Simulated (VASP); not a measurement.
# Ni5C2 in VASP: further runs

The runs below take Ni5C2 through single point, with optB88-vdW, optB86b-vdW, rev-vdW-DF2.

Everything below comes from runs of VASP 6.6.1. Logs are shortened: lines on timing, memory, paths and dates and some standing lists are left out, and cuts for length are marked.

### 1 The cell of the first run

The cell holds a slab with vacuum, 7 atoms: a = 2.492 Å, b = 2.492 Å, c = 24.336 Å, α = 90.00°, β = 90.00°, γ = 120.00°.

### 2 Single point, optB88-vdW, collinear spin, ferromagnetic start

The input, INCAR:

```
  AGGAC = 0.0
  ALGO = Normal
  EDIFF = 1E-6
  ENCUT = 520
  GGA = BO
  ISIF = 2
  ISMEAR = -1
  ISPIN = 2
  LASPH = T
  LCHARG = T
  LELF = T
  LMAXMIX = 4
  LORBIT = 11
  LREAL = F
  LUSE_VDW = T
  LVACPOTAV = T
  LVHAR = T
  LWAVE = F
  MAGMOM = 1 1 1 1 1 0 0
  NBANDS = 42
  NELM = 150
  PARAM1 = 0.1833333333
  PARAM2 = 0.22
  PREC = Accurate
  SIGMA = 0.05
```

The input, KPOINTS:

```
k-points
0
Gamma
  12 12 1
```

The input, POSCAR:

```
Ni5C2
1.0
    2.4920000000      0.0000000000      0.0000000000
   -1.2460000000      2.1581353062      0.0000000000
    0.0000000000      0.0000000000     24.3360000000
Ni C
5 2
Direct
    0.0000000000      0.0000000000      0.2670940171
    0.3333333333      0.6666666667      0.3506738988
    0.6666666667      0.3333333333      0.4342537804
    0.0000000000      0.0000000000      0.5178336621
    0.3333333333      0.6666666667      0.6014135437
    0.3333333333      0.6666666667      0.7329059829
    0.6666666667      0.3333333333      0.7329059829
```

Potentials or basis: VASP PAW PBE potentials, release 64 (Ni, C).

Run with:

```
cat potpaw_PBE.64/Ni/POTCAR potpaw_PBE.64/C/POTCAR > POTCAR
mpirun -np 1 vasp_std > vasp.out
```

OUTCAR:

```text
EDIFF = 1E-6
   ENCUT = 520
   GGA = BO
   ISIF = 2
   ISMEAR = -1
   ISPIN = 2
   LASPH = T
   LORBIT = 11
   LREAL = F
   NELM = 150
   PREC = Accurate

 ion  position               nearest neighbor table
   1  0.000  0.000  0.267-   2 2.49   2 2.49   2 2.49
   2  0.333  0.667  0.351-   3 2.49   3 2.49   3 2.49   1 2.49   1 2.49   1 2.49
   3  0.667  0.333  0.434-   2 2.49   2 2.49   2 2.49   4 2.49   4 2.49   4 2.49
   4  0.000  0.000  0.518-   5 2.49   5 2.49   5 2.49   3 2.49   3 2.49   3 2.49
   5  0.333  0.667  0.601-   4 2.49   4 2.49   4 2.49
   6  0.333  0.667  0.733-   7 1.44   7 1.44   7 1.44
   7  0.667  0.333  0.733-   6 1.44   6 1.44   6 1.44

  LATTYP: Found a hexagonal cell.
 ALAT       =     2.4920000000
 C/A-ratio  =     9.7656500803

  Lattice vectors:

 A1 = (   2.4920000000,   0.0000000000,   0.0000000000)
 A2 = (  -1.2460000000,   2.1581353062,   0.0000000000)
 A3 = (   0.0000000000,   0.0000000000,  24.3360000000)

Analysis of symmetry for initial positions (statically):
=====================================================================
 Subroutine PRICEL returns:
 Original cell was already a primitive cell.

 Routine SETGRP: Setting up the symmetry group for a
 hexagonal supercell.

 Subroutine GETGRP returns: Found  6 space group operations
 (whereof  6 operations were pure point group operations)
 out of a pool of 24 trial point group operations.

The static configuration has the point symmetry C_3v.

Analysis of symmetry for dynamics (positions and initial velocities):
=====================================================================
 Subroutine PRICEL returns:
 Original cell was already a primitive cell.

 Routine SETGRP: Setting up the symmetry group for a
 hexagonal supercell.

 Subroutine GETGRP returns: Found  6 space group operations
 (whereof  6 operations were pure point group operations)
 out of a pool of 24 trial point group operations.

The dynamic configuration has the point symmetry C_3v.

Analysis of structural, dynamic, and magnetic symmetry:
=====================================================================
 Subroutine PRICEL returns:
 Original cell was already a primitive cell.

 Routine SETGRP: Setting up the symmetry group for a
 hexagonal supercell.

 Subroutine GETGRP returns: Found  6 space group operations
 (whereof  6 operations were pure point group operations)
 out of a pool of 24 trial point group operations.

The overall configuration has the point symmetry C_3v.

 Subroutine INISYM returns: Found  6 space group operations
 (whereof  6 operations are pure point group operations),
 and found     1 'primitive' translations

----------------------------------------------------------------------------------------

                                     Primitive cell

  volume of cell :     130.8808

  direct lattice vectors                    reciprocal lattice vectors
     2.492000000  0.000000000  0.000000000     0.401284109  0.231681488  0.000000000
    -1.246000000  2.158135306  0.000000000     0.000000000  0.463362977  0.000000000
     0.000000000  0.000000000 24.336000000     0.000000000  0.000000000  0.041091387

  length of vectors
     2.492000000  2.492000000 24.336000000     0.463362977  0.463362977  0.041091387

  position of ions in fractional coordinates (direct lattice)
     0.000000000  0.000000000  0.267094017
     0.333333333  0.666666667  0.350673899
     0.666666667  0.333333333  0.434253780
     0.000000000  0.000000000  0.517833662
     0.333333333  0.666666667  0.601413544
     0.333333333  0.666666667  0.732905983
     0.666666667  0.333333333  0.732905983

  ion indices of the primitive-cell ions
   primitive index   ion index
                 1           1
                 2           2
                 3           3
                 4           4
                 5           5
                 6           6
                 7           7

----------------------------------------------------------------------------------------

 KPOINTS: k-points

Automatic generation of k-mesh.
 Grid dimensions read from file:
 generate k-points for:   12   12    1

 Generating k-lattice:

  Cartesian coordinates                     Fractional coordinates (reciprocal lattice)
     0.033440342  0.019306791  0.000000000     0.083333333  0.000000000  0.000000000
     0.000000000  0.038613581  0.000000000     0.000000000  0.083333333  0.000000000
     0.000000000  0.000000000  0.041091387     0.000000000  0.000000000  1.000000000

  Length of vectors
     0.038613581  0.038613581  0.041091387

  Shift w.r.t. Gamma in fractional coordinates (k-lattice)
     0.000000000  0.000000000  0.000000000

 Subroutine IBZKPT returns following result:
 ===========================================

 Found     19 irreducible k-points:

 Following reciprocal coordinates:
            Coordinates               Weight
  0.000000  0.000000  0.000000      1.000000
  0.083333 -0.000000  0.000000      6.000000
  0.166667  0.000000  0.000000      6.000000
  0.250000 -0.000000  0.000000      6.000000
  0.333333  0.000000  0.000000      6.000000
  0.416667  0.000000  0.000000      6.000000
[... 11 lines left out ...]
  0.333333  0.250000  0.000000     12.000000
  0.333333  0.333333  0.000000      2.000000
   k-points           NKPTS =     19   k-points in BZ     NKDIM =     19   number of bands    NBANDS=     42
   number of dos      NEDOS =    301   number of ions     NIONS =      7
   total plane-waves  NPLWV =  76800
   dimension x,y,z NGX =    20 NGY =   20 NGZ =  192
   dimension x,y,z NGXF=    40 NGYF=   40 NGZF=  384
   ions per type =               5   2
   NGX,Y,Z   is equivalent  to a cutoff of  13.34, 13.34, 13.12 a.u.
   NGXF,Y,Z  is equivalent  to a cutoff of  26.68, 26.68, 26.23 a.u.
 SYSTEM =  unknown system
   PREC   = accura    normal or accurate (medium, high low for compatibility)
   ISTART =      0    job   : 0-new  1-cont  2-samecut
   ICHARG =      2    charge: 1-file 2-atom 10-const
   ISPIN  =      2    spin polarized calculation?
   LNONCOLLINEAR =      F non collinear calculations
   LSORBIT =      F    spin-orbit coupling
   LASPH  =      T    aspherical Exc in radial PAW
   ENCUT  =  520.0 eV  38.22 Ry    6.18 a.u.   4.63  4.63 45.25*2*pi/ulx,y,z
   NELM   =    150;   NELMIN=  2; NELMDL= -5     # of ELM steps
   EDIFF  = 0.1E-05   stopping-criterion for ELM
   LREAL  =      F    real-space projection
   EDIFFG = 0.1E-04   stopping-criterion for IOM
   NSW    =      0    number of steps for IOM
   IBRION =     -1    ionic relax: 0-MD 1-quasi-New 2-CG
   NFREE  =      0    steps in history (QN), initial steepest desc. (CG)
   ISIF   =      2    stress and relaxation
   ISYM   =      2    0-nonsym 1-usesym 2-fastsym
   POTIM  = 0.5000    time-step for ionic-motion
   TEBEG  =    0.0;   TEEND  =   0.0 temperature during run
   PSTRESS=    0.0 pullay stress
   NELECT =      58.0000    total number of electrons
   NUPDOWN=      -1.0000    fix difference up-down
   EMIN   =  10.00;   EMAX   =-10.00  energy-range for DOS
   EFERMI =   0.00;   METHOD = LEGACY
   ISMEAR =    -1;   SIGMA  =   0.05  broadening in eV -4-tet -1-fermi 0-gaus
   EFERMI_NEDOS =   21; number of points for ismear=-14 and -15
   IALGO  =     38    algorithm
   IMIX   =      4    mixing-type and parameters
     AMIX     =   0.40;   BMIX     =  1.00
     AMIX_MAG =   1.60;   BMIX_MAG =  1.00
  volume/ion in A,a.u.               =      18.70       126.18
  Fermi-wavevector in a.u.,A,eV,Ry     =   1.248127  2.358618 21.195450  1.557822
  Thomas-Fermi vector in A             =   2.382228
   LORBIT       =     11    0 simple, 1 ext, 2 COOP (PROOUT), +10 PAW based schemes
   GGA     = BO    functional components
   LHFCALC =     F    Hartree Fock is set to
   AEXX    =    0.0000 exact exchange contribution
   IVDW_NL    =     1    kernel type
   BPARAM     = 6.3000
   IVDW    =     0    specifies the selected vdW correction
   LEPSILON=     F    determine dielectric tensor
   LRPA    =     F    only Hartree local field effects (RPA)
 spin polarized calculation
  energy-cutoff  :      520.00
  volume of cell :      130.88
 maximum number of plane-waves:      3561
 NGX is ok and might be reduce to    20
   NGX =  9   NGY =  9   NGZ = 91

 number of electron      58.0000008 magnetization       3.2603516

 Free energy of the ion-electron system (eV)
  ---------------------------------------------------
  ext. energy  EPLUGINS =         0.00000000
  ---------------------------------------------------
  free energy    TOTEN  =       -27.95169517 eV

  energy without entropy =      -27.87253298  energy(sigma->0) =      -27.91211407

 E-fermi :   2.2426     XC(G=0):  -8.0039

 val. band max:        2.2306713382   @ k =   0.2500  -0.0000   0.0000
 cond. band min:       2.2437164475   @ k =   0.4167   0.1667   0.0000
 fundamental gap:      0.0130451093
 Fermi energy:         2.2426053011

 spin component 1

 k-point     1 :       0.0000    0.0000    0.0000
  band No.  band energies     occupation
      1     -16.9913      1.00000
      2      -6.3063      1.00000
      3      -5.5353      1.00000
      4      -5.1823      1.00000
      5      -3.9916      1.00000
      6      -2.8509      1.00000
[... 33 lines left out ...]
     40       9.6183      0.00000
     41      10.3438      0.00000

 k-point     2 :       0.0833   -0.0000    0.0000
  band No.  band energies     occupation
      1     -16.8311      1.00000
      2      -6.0691      1.00000
      3      -5.3229      1.00000
      4      -4.9727      1.00000
      5      -3.7783      1.00000
      6      -2.6562      1.00000
[... 737 lines left out ...]
     40      11.0139      0.00000
     41      11.8059      0.00000

 k-point    19 :       0.3333    0.3333    0.0000
  band No.  band energies     occupation
      1     -10.2842      1.00000
      2     -10.2803      1.00000
      3      -8.0911      1.00000
      4      -1.3415      1.00000
      5      -1.2607      1.00000
      6      -1.2595      1.00000
[... 33 lines left out ...]
     40      10.3492      0.00000
     41      11.4642      0.00000
 Fermi energy:         2.2426053011

 spin component 2

 k-point     1 :       0.0000    0.0000    0.0000
  band No.  band energies     occupation
      1     -16.9883      1.00000
      2      -6.3161      1.00000
      3      -5.5363      1.00000
      4      -5.1827      1.00000
      5      -3.9623      1.00000
      6      -2.6778      1.00000
[... 33 lines left out ...]
     40       9.9408      0.00000
     41      10.3452      0.00000

 k-point     2 :       0.0833   -0.0000    0.0000
  band No.  band energies     occupation
      1     -16.8281      1.00000
      2      -6.0784      1.00000
      3      -5.3229      1.00000
      4      -4.9732      1.00000
      5      -3.7471      1.00000
      6      -2.4765      1.00000
[... 737 lines left out ...]
     40      11.2059      0.00000
     41      11.9597      0.00000

 k-point    19 :       0.3333    0.3333    0.0000
  band No.  band energies     occupation
      1     -10.2824      1.00000
      2     -10.2758      1.00000
      3      -8.0899      1.00000
      4      -0.7794      1.00000
      5      -0.7790      1.00000
      6      -0.7489      1.00000
[... 33 lines left out ...]
     40      10.6197      0.00000
     41      11.6374      0.00000
 [bands above 41 left out]

------------------------ aborting loop because EDIFF is reached ----------------------------------------

  FORCE on cell =-STRESS in cart. coord.  units (eV):
  Direction    XX          YY          ZZ          XY          YZ          ZX
  --------------------------------------------------------------------------------------
  -------------------------------------------------------------------------------------
  Total       -3.6054025     -3.6054025     -1.1676423      0.0000000     -0.0000000      0.0000000
  in kB      -44.1355383    -44.1355383    -14.2936942      0.0000000     -0.0000000      0.0000000
  external PRESSURE =     -34.1882569 kB  Pullay stress =       0.0000000 kB

 VOLUME and BASIS-vectors are now :
 -----------------------------------------------------------------------------
  energy-cutoff  :      520.00
  volume of cell :      130.88
      direct lattice vectors                 reciprocal lattice vectors
     2.492000000  0.000000000  0.000000000     0.401284109  0.231681488  0.000000000
    -1.246000000  2.158135306  0.000000000     0.000000000  0.463362977  0.000000000
     0.000000000  0.000000000 24.336000000     0.000000000  0.000000000  0.041091387

 POSITION                                       TOTAL-FORCE (eV/Angst)
 -----------------------------------------------------------------------------------
      0.00000      0.00000      6.50000        -0.000000     -0.000000      0.195130
     -0.00000      1.43876      8.53400         0.000000     -0.000000     -0.103354
      1.24600      0.71938     10.56800        -0.000000      0.000000      0.007086
      0.00000      0.00000     12.60200        -0.000000     -0.000000      0.096100
     -0.00000      1.43876     14.63600         0.000000     -0.000000     -0.187233
     -0.00000      1.43876     17.83600         0.000000     -0.000000     -0.030698
      1.24600      0.71938     17.83600         0.000000     -0.000000      0.022969
 -----------------------------------------------------------------------------------
    total drift:                                0.000005     -0.000002      0.018668

  FREE ENERGIE OF THE ION-ELECTRON SYSTEM (eV)
  ---------------------------------------------------
  free  energy   TOTEN  =       -27.9516951679 eV

  energy  without entropy=      -27.8725329802  energy(sigma->0) =      -27.91211407

Total vdW correction in eV:     10.6877540

 total charge

# of ion       s       p       d       tot
------------------------------------------
    1        0.488   0.368   8.334   9.190
    2        0.492   0.481   8.347   9.320
    3        0.499   0.484   8.344   9.327
    4        0.492   0.481   8.347   9.320
    5        0.489   0.371   8.342   9.202
    6        0.851   1.761   0.000   2.613
    7        0.852   1.759   0.000   2.611
--------------------------------------------------
tot          4.164   5.705  41.712  51.582

 magnetization (x)

# of ion       s       p       d       tot
------------------------------------------
    1       -0.004  -0.020   0.681   0.658
    2       -0.007  -0.023   0.704   0.674
    3       -0.005  -0.022   0.678   0.651
    4       -0.007  -0.022   0.704   0.674
    5       -0.003  -0.020   0.671   0.648
    6       -0.000  -0.002   0.000  -0.002
    7        0.000   0.005   0.000   0.005
--------------------------------------------------
tot         -0.026  -0.104   3.438   3.308
```

It took 16 min on 1 thread of Intel Xeon 6975P-C (Granite Rapids), shared host; peak memory 0.8 GiB.

Results:

```
Free energy                                           : -27.9517 eV
Largest force                                         : 0.195 eV/Å
Net moment                                            : 3.26 μB per cell
Site moments                                          : Ni +0.66, +0.67, +0.65 (each value once); C -0.00, +0.01 μB
Valence electrons inside the program's atomic spheres : Ni 9.19, 9.32, 9.33, 9.20 (each value once); C 2.61
```

Forces in eV/Å, atoms in the order of the input:
```
Ni   0.000  0.000  0.195
Ni   0.000  0.000 -0.103
Ni   0.000  0.000  0.007
Ni   0.000  0.000  0.096
Ni   0.000  0.000 -0.187
C    0.000  0.000 -0.031
C    0.000  0.000  0.023
```

Caveat: the PAW data sets were made with another functional, which shifts forces and pressure a little.

[end of part 1 of 2]
